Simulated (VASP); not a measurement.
## RaS: single point with LDA

RaS:

```xyz
2
Lattice="0.0000 3.6209 3.6209 3.6209 0.0000 3.6209 3.6209 3.6209 0.0000" Properties=species:S:1:pos:R:3 pbc="T T T"
Ra    0.0000    0.0000    0.0000
S     1.8105    1.8105    1.8105
```

```
Program             : VASP 6.6.1
Task                : single point
Functional          : LDA
Potentials or basis : VASP PAW LDA potentials, release 64 (Ra_sv, S)
Cutoff              : 520 eV
k mesh              : 8 × 8 × 8
Occupations         : gaussian, width 0.05 eV
Spin                : no spin polarisation
```

- Pressure: -1.8 GPa
- Band gap on the k mesh: 1.87 eV (least direct gap 2.59 eV)

Levels at points of the mesh, in eV from the valence-band top:
```tsv
k point	band 5	band 6	band 7	band 8	band 9	band 10	band 11	band 12
(0.00, 0.00, 0.00)	-9.85	-0.72	-0.72	-0.72	1.87	5.20	5.20	6.51
(0.50, 0.00, 0.00)	-8.80	-0.69	-0.45	-0.45	3.97	4.66	5.17	5.17
(0.50, 0.50, 0.00)	-8.54	-1.25	0.00	0.00	3.27	4.22	6.45	6.45
```

Run time: 52 s on 1 thread of Intel(R) Xeon(R) Platinum 8488C (Sapphire Rapids), with other jobs on the host, peak memory 0.23 GiB.

Caveat: spin-orbit coupling is left out, which moves the levels of the heavy elements. A k mesh can miss the band edges.
